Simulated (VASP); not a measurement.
Wanted: the native input for a VASP 6.6.1 run.

| Property | Result |
| --- | --- |
| Task | single point |
| Functional | PBE |
| Potentials or basis | VASP PAW PBE potentials, release 64 (Se, In_d) |
| Cutoff | 400 eV |
| k mesh | 12 × 12 × 1 |
| Occupations | gaussian, width 0.03 eV |
| Spin | no spin polarisation |
| Dipole correction | yes |
| Further INCAR settings | ALGO = Normal; EDIFF = 1e-06; NBANDS = 30; NELMDL = -8 |

The structure of In2Se3 lies in POSCAR:

```
In2Se3
1.0
    4.0281443467      0.0000000000      0.0000000000
   -2.0140721733      3.4884753343      0.0000000000
    0.0000000000      0.0000000000     22.7410445486
Se In
3 2
Direct
    0.3333333333      0.6666666667      0.3517868312
    0.6666666667      0.3333333333      0.5165632801
    0.3333333333      0.6666666667      0.6482131688
    0.6666666667      0.3333333333      0.4063221762
    0.0000000000      0.0000000000      0.5905424057
```

One way to write it, as run:

INCAR

```
PREC = Accurate
ENCUT = 400
EDIFF = 1E-6
ISMEAR = 0
SIGMA = 0.03
LREAL = False
LASPH = True
NELM = 120
ALGO = Normal
ISIF = 2
LWAVE = False
LCHARG = False
LDIPOL = True
IDIPOL = 3
DIPOL = 0.5 0.5 0.503
GGA = PE
NBANDS = 30
GGA_COMPAT = False
NELMDL = -8
```

KPOINTS

```
Automatic mesh
0
Gamma
  12 12 1
```

Potentials or basis: VASP PAW PBE potentials, release 64 (Se, In_d).

Command:

```console
$ cat potpaw_PBE.64/Se/POTCAR potpaw_PBE.64/In_d/POTCAR > POTCAR
$ mpirun -np 1 vasp_std > vasp.out
```

Results of the run:

The largest force is 0.317 eV/Å. The band gap on the k mesh is 0.86 eV (least direct gap 0.96 eV).

Caveat: spin-orbit coupling is left out, which moves the levels of the heavy elements.

It took 4.7 min on 1 thread of Intel(R) Xeon(R) Processor (Emerald Rapids), on a shared host, peak memory 0.4 GiB.
